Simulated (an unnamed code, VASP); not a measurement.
**GaSb3: VASP beside the unnamed code**

The input INCAR:

```
SYSTEM = GaSb3
ALGO = Normal ; EDIFF = 1E-6
ENCUT = 520 ; GGA = PS
ISIF = 2 ; ISMEAR = 0
IVDW = 12 ; LASPH = .TRUE.
LCHARG = .FALSE. ; LREAL = .FALSE.
LWAVE = .FALSE. ; NBANDS = 22
NELM = 80 ; PREC = Accurate
SIGMA = 0.15
```

KPOINTS

```
k-points
0
G
  10 10 10
  0 0 0
```

The input POSCAR:

```
GaSb3
1.0
    0.0000000000      3.4900328236      3.5857729617
    3.4900328236      0.0000000000      3.5857729617
    3.4900328236      3.4900328236      0.0000000000
Ga Sb
1 3
Direct
    0.0000000000      0.0000000000      0.0000000000
    0.2614340758      0.2385659242      0.2385659242
    0.7385659242      0.7614340758      0.7614340758
    0.5000000000      0.5000000000      0.5000000000
```

Input for the unnamed code:

```yaml
crystal:
  lattice:
    - [0.0, 3.4900328236, 3.5857729617]
    - [3.4900328236, 0.0, 3.5857729617]
    - [3.4900328236, 3.4900328236, 0.0]
  atoms:
    - { symbol: Ga, position: [0.0, 0.0, 0.0] }
    - { symbol: Sb, position: [0.2614340758, 0.2385659242, 0.2385659242] }
    - { symbol: Sb, position: [0.7385659242, 0.7614340758, 0.7614340758] }
    - { symbol: Sb, position: [0.5, 0.5, 0.5] }
basis:
  ecutwfc: 420
kpoints:
  mp_grid: { grid: [10, 10, 10] }
hamiltonian:
  xc: pbesol
  pseudopotentials: { kind: paw, paw: { folder: soft_1 } }
  dispersion: d3bj
scf:
  occupations: { method: gaussian, width: 0.15 }
output:
  forces: true
  stress: true
  eigenvalues: true
  write_density: true
  write_potential: true
  elf: true
  volumetric_format: npy
```

Change from the starting cell: mode 4 frozen in at -0.082 Å, equal normal strain along x and y -0.0267.

Alike in both runs: task single point; functional PBEsol; dispersion D3(BJ); k mesh 10 × 10 × 10; occupations gaussian, width 0.15 eV; no spin polarisation.

|  | VASP | unnamed code |
| --- | --- | --- |
| version | VASP 6.6.1 | unnamed code |
| potentials or method | VASP PAW PBE potentials, release 64 (Ga_d, Sb) | scalar-relativistic, plane waves, PAW |
| plane-wave cutoff (eV) | 520 | 420 |
| valence electrons in the cell | 28 | 58 |

|  | VASP | unnamed code | unnamed code less VASP |
| --- | --- | --- | --- |
| gap on the k mesh at the Fermi level (eV) | none | none | - |
| pressure (GPa) | 5.1 | 4.9 | -0.13 |
| traceless stress, the component that is largest in VASP (GPa) | -1.33 | -1.32 | +0.006 |
| rms of the force components (eV/Å) | 0.192 | 0.188 | -0.0039 |

VASP's potentials were made for PBE, not for PBEsol, and the unnamed code warns of the same on its side. Atom by atom the forces differ by 0.004 eV/Å (rms over components). A gap of «none» marks a metal or a gap that the smearing closes. VASP's potentials hold 28 valence electrons a cell and the unnamed code's 58, so a difference there can come from the potentials and not from the codes.

Neither program's run includes spin-orbit coupling.

Run times:

- unnamed code: 59 s of wall time on 2 threads of an Arm Neoverse N1, started by `dft run input.yaml --threads 2 --pin off --max-ram 4096MiB --backend cpu --events-out ev --progress --plain --runs-dir out`.

Each time is that of a single run on a host shared with other jobs, which can slow it. A run may also have computed things that aren't shown. The unnamed code was a development build. These times show the scale of the cost.
